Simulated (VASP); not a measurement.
## Al2Pt: single point with PBE

Crystal: Al2Pt.

```
Pt Al
1.0
     0.00000    2.95121    2.95121
     2.95121    0.00000    2.95121
     2.95121    2.95121    0.00000
Pt Al
1 2
Direct
  0.00000 0.00000 0.00000
  0.25000 0.25000 0.25000
  0.75000 0.75000 0.75000
```

```yaml
Program: VASP 6.6.1
Task: single point
Functional: PBE
Potentials_or_basis: VASP PAW PBE potentials, release 64 (Pt, Al)
Cutoff: 400 eV
k_mesh: 10 × 10 × 10
Occupations: fermi-dirac, width 0.1 eV
Spin: no spin polarisation
Dipole_correction: no
k_mesh_for_the_DOS: 15 × 15 × 15
Occupations_for_the_DOS: tetrahedron
Further_INCAR_settings: ALGO = Normal; EDIFF = 1e-06; NBANDS = 15
```

| Item | Value |
| --- | --- |
| Valence electrons inside the program's atomic spheres | Pt 9.73; Al 0.77 |

Levels at points of the mesh, in eV from the Fermi level:
```tsv
k point	band 5	band 6	band 7	band 8	band 9	band 10	band 11	band 12
(0.00, 0.00, 0.00)	-3.72	-3.72	2.98	3.82	3.82	3.82	5.42	5.42
```

It took 82 s on 1 thread of Intel Xeon 8481C, on a shared host, peak memory 0.19 GiB.

Caveat: spin-orbit coupling is left out, which moves the levels of the heavy elements.
